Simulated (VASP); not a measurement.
## LiTaO2: single point with PBE

LiTaO2:

```
CELL_PARAMETERS angstrom
3.05526 0.00000 0.00000
0.00000 3.08791 0.00000
0.00000 0.00000 5.34330
ATOMIC_POSITIONS crystal
Li 0.50000 0.50000 0.50000
Ta 0.00000 0.00000 0.00000
O 0.00000 0.50000 0.24269
O 0.00000 0.50000 0.75731
```

The cell was generated, and may not be a known phase.

| Item | Value |
| --- | --- |
| Program | VASP 6.6.1 |
| Task | single point |
| Functional | PBE |
| Potentials or basis | VASP PAW PBE potentials, release 64 (Li_sv, Ta_pv, O) |
| Cutoff | 520 eV |
| k mesh | 16 × 16 × 10 |
| Occupations | gaussian, width 0.1 eV |
| Spin | no spin polarisation |
| Dipole correction | no |
| Further INCAR settings | ALGO = Normal; EDIFF = 1e-06; NBANDS = 21 |

```json
{"Largest force": "0.068 eV/Å", "Band gap on the k mesh": "zero (bands 13 and 14 overlap by 0.95 eV)"}
```

Forces in eV/Å, atoms in the order of the input:
```
Li   0.000  0.000  0.000
Ta   0.000  0.000  0.000
O    0.000  0.000  0.068
O    0.000  0.000 -0.068
```

Levels at points of the mesh, in eV from the Fermi level:
```
           k point  band 10  band 11  band 12  band 13  band 14  band 15  band 16  band 17
(0.00, 0.00, 0.00)    -4.74    -4.66    -4.36    -4.00     0.05     2.26     2.67     2.95
(0.50, 0.00, 0.00)    -6.82    -4.50    -3.77     0.06     0.52     1.00     3.34     4.42
(0.00, 0.50, 0.00)    -5.43    -5.19    -3.98    -3.22     1.44     1.57     2.32     3.98
(0.50, 0.50, 0.00)    -5.65    -5.06    -4.99    -1.63     0.26     1.54     2.13     5.02
(0.00, 0.00, 0.50)    -5.03    -4.53    -4.37    -4.32     0.43     2.08     2.26     2.88
(0.50, 0.00, 0.50)    -6.79    -5.49    -4.34     0.08     0.89     0.99     3.39     4.99
(0.00, 0.50, 0.50)    -5.26    -5.13    -4.25    -3.19     1.41     2.01     2.51     2.79
(0.50, 0.50, 0.50)    -5.58    -5.47    -4.79    -1.98     0.28     2.23     3.15     4.95
```

Run time: 6.8 min on 1 thread of Intel(R) Xeon(R) Platinum 8259CL CPU @ 2.50GHz (Skylake/Cascade Lake), on a shared host, peak memory 0.55 GiB.

Caveat: spin-orbit coupling is left out, which moves the levels of the heavy elements.
